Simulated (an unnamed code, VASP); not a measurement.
**Two plane-wave programs on Rh**

INCAR

```
SYSTEM = Rh
  PREC = Accurate
  ENCUT = 520
  EDIFF = 1E-6
  ISMEAR = 0
  SIGMA = 0.15
  LREAL = .False.
  LASPH = .True.
  NELM = 80
  ALGO = Fast
  ISIF = 2
  LWAVE = .False.
  LCHARG = .False.
  GGA = PS
  NBANDS = 14
```

File KPOINTS:

```
Automatic mesh
0
Gamma
  28 28 28
  0 0 0
```

POSCAR

```
Rh
1.0
    0.0000000000      1.8899965797      1.8427466652
    1.8899965797      0.0000000000      1.8427466652
    1.8899965797      1.8899965797      0.0000000000
Rh
1
Direct
    0.0000000000      0.0000000000      0.0000000000
```

Input for the unnamed code:

```yaml
crystal:
  lattice:
    - [0.0, 1.8899965797, 1.8427466652]
    - [1.8899965797, 0.0, 1.8427466652]
    - [1.8899965797, 1.8899965797, 0.0]
  atoms:
    - { symbol: Rh, position: [0.0, 0.0, 0.0] }
basis:
  ecutwfc: 420
kpoints:
  mp_grid: { grid: [28, 28, 28] }
hamiltonian:
  xc: pbesol
scf:
  occupations: { method: gaussian, width: 0.15 }
output:
  forces: true
  stress: true
  eigenvalues: true
```

Change from the starting cell: strain +0.000 along x and y, -0.025 along z, atoms carried along.

Alike in both runs: task single point; functional PBEsol; k mesh 28 × 28 × 28; occupations gaussian, width 0.15 eV; no spin polarisation.

|  | VASP | unnamed code |
| --- | --- | --- |
| version | VASP 6.6.1 | unnamed code |
| potentials or method | VASP PAW PBE potentials, release 64 (Rh_pv) | scalar-relativistic, plane waves, PAW |
| plane-wave cutoff (eV) | 520 | 420 |
| valence electrons in the cell | 15 | 17 |

|  | VASP | unnamed code | unnamed code less VASP |
| --- | --- | --- | --- |
| gap on the k mesh at the Fermi level (eV) | none | none | - |
| pressure (GPa) | 8.1 | 8.2 | +0.07 |
| traceless stress, the component that is largest in VASP (GPa) | 4.64 | 4.65 | +0.009 |

VASP's potentials were made for PBE, not for PBEsol. A gap of «none» marks a metal or a gap that the smearing closes. The functional is the same, so the differences come from potentials, cutoffs and numerics. VASP's potentials hold 15 valence electrons a cell and the unnamed code's 17, so a difference there can come from the potentials and not from the codes.

Run times:

|  | unnamed code | VASP |
| --- | --- | --- |
| wall time | 6.8 s | not given |
| run on | 2 threads | 1 core |
| processor | Arm Neoverse V2 | Intel Xeon Platinum 8488C (Sapphire Rapids) |
| launch command | `dft run input.yaml --threads 2 --pin off --max-ram 5120MiB --backend cpu --events-out ev --progress --plain --runs-dir out` | `mpirun -np 1 vasp_std > vasp.out` |

Each run was timed once on a host shared with other jobs, which can slow it. A time includes anything else that the run computed. The unnamed code was a development build.
